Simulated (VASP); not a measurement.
Set up this calculation in VASP 6.6.1, as the native input.

| Item | Value |
| --- | --- |
| Task | relaxation of cell and atoms |
| Functional | PBE |
| Potentials or basis | VASP PAW PBE potentials, release 64 (Cd, Se) |
| Cutoff | 600 eV |
| k mesh | 12 × 12 × 8 |
| Occupations | gaussian, width 0.1 eV |
| Spin | no spin polarisation |
| Dipole correction | no |
| Further INCAR settings | ALGO = Normal; EDIFF = 1e-06; IBRION = 2; EDIFFG = -0.01; NSW = 100; ISIF = 3 |

The structure of CdSe2 lies in POSCAR:

```
CdSe2
1.0
    3.7073032773      0.0000000000      0.0000000000
    0.0000000000      3.7073032773      0.0000000000
    0.0000000000      0.0000000000      5.4784697253
Cd Se
1 2
Direct
    0.0000000000      0.0000000000      0.0000000000
    0.5000000000      0.5000000000      0.2641746133
    0.5000000000      0.5000000000      0.7358253867
```

These files were run (other wordings do the same):

INCAR

```
ALGO     = Normal         # electronic algorithm
EDIFF    = 1E-6           # SCF threshold, eV
EDIFFG   = -0.01          # ionic threshold
ENCUT    = 600            # plane-wave cutoff, eV
GGA      = PE             # functional
IBRION   = 2              # ionic algorithm
ISIF     = 3              # what is computed and relaxed
ISMEAR   = 0              # smearing method
LASPH    = True           # aspherical terms in the spheres
LCHARG   = False          # write CHGCAR
LREAL    = False          # projectors in reciprocal space
LWAVE    = False          # write WAVECAR
NELM     = 100            # most SCF steps
NSW      = 100            # ionic steps
PREC     = Accurate       # precision mode
SIGMA    = 0.1            # smearing width, eV
```

KPOINTS

```
k-points
0
Gamma
  12 12 8
```

Potentials or basis: VASP PAW PBE potentials, release 64 (Cd, Se).

Run with:

```sh
$ cat potpaw_PBE.64/Cd/POTCAR potpaw_PBE.64/Se/POTCAR > POTCAR
$ mpirun -np 1 vasp_std > vasp.out
```

It gave:

```yaml
Relaxed_volume: 25.33 Å³/atom
Relaxed_cell: a = 3.752 Å, b = 3.752 Å, c = 5.400 Å, α = 90.00°, β = 90.00°, γ = 90.00°
Space_group_after_relaxing_to_0.05_Å: P4/mmm (No. 123)
Energy_gained_by_relaxing: 5.3 meV/atom
Ionic_steps: 6
Pressure_after_relaxing: 0.0 GPa
Band_gap_on_the_k_mesh: zero (band 12 reaches 3.27 eV, above the bottom of band 13 at 1.60 eV)
```

It took 3.8 min on 1 thread of AMD EPYC 9R45 96-Core Processor (Zen 5), on a shared host, peak memory 0.34 GiB.
